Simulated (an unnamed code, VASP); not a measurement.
**TiNi in VASP and in the unnamed code**

INCAR

```
SYSTEM = TiNi
ALGO = Normal ; EDIFF = 1E-6
ENCUT = 520 ; GGA = PS
ISIF = 2 ; ISMEAR = 0
LASPH = .True. ; LCHARG = .False.
LREAL = .False. ; LWAVE = .False.
NBANDS = 18 ; NELM = 100
PREC = Accurate ; SIGMA = 0.1
```

File KPOINTS:

```
k-points
0
Gamma
  18 18 18
  0 0 0
```

The input POSCAR:

```
TiNi
1.0
    3.0154340644      0.0000000000      0.0000000000
    0.0000000000      3.0154340644      0.0000000000
    0.0000000000      0.0000000000      3.0154340644
Ti Ni
1 1
Direct
    0.5000000000      0.5000000000      0.5000000000
    0.0000000000      0.0000000000      0.0000000000
```

Input for the unnamed code:

```yaml
crystal:
  lattice:
    - [3.0154340644, 0.0, 0.0]
    - [0.0, 3.0154340644, 0.0]
    - [0.0, 0.0, 3.0154340644]
  atoms:
    - { symbol: Ti, position: [0.5, 0.5, 0.5] }
    - { symbol: Ni, position: [0.0, 0.0, 0.0] }
basis:
  ecutwfc: 420
kpoints:
  mp_grid: { grid: [18, 18, 18] }
hamiltonian:
  xc: pbesol
scf:
  occupations: { method: gaussian, width: 0.1 }
output:
  forces: true
  stress: true
  eigenvalues: true
```

Change from the starting cell: equal strain along all axes, cell held, atoms relaxed: +1.5 %.

Alike in both runs: task single point; functional PBEsol; k mesh 18 × 18 × 18; occupations gaussian, width 0.1 eV; no spin polarisation.

|  | VASP | unnamed code |
| --- | --- | --- |
| version | VASP 6.6.1 | unnamed code |
| potentials or method | VASP PAW PBE potentials, release 64 (Ti_sv, Ni), cutoff 520 eV | scalar-relativistic, plane waves, PAW |
| valence electrons in the cell | 22 | 30 |

|  | VASP | unnamed code | unnamed code less VASP |
| --- | --- | --- | --- |
| gap on the k mesh at the Fermi level (eV) | none | none | - |
| pressure (GPa) | -7.3 | -7.3 | +0.08 |

VASP's potentials were made for PBE, not for PBEsol. A gap of «none» marks a metal or a gap that the smearing closes. VASP's potentials hold 22 valence electrons a cell and the unnamed code's 30, so a difference there can come from the potentials and not from the codes.

Cost of the runs:

- unnamed code: 3.1 s of wall time on 1 thread of an Intel Xeon 6975P-C (Granite Rapids), started by `dft run input.yaml --threads 1 --pin off --max-ram 2560MiB --backend cpu --events-out ev --progress --plain --runs-dir out`.

Each run was timed once on a shared host, so it is rough. A run may also have computed things that aren't shown. The unnamed code was a development build.
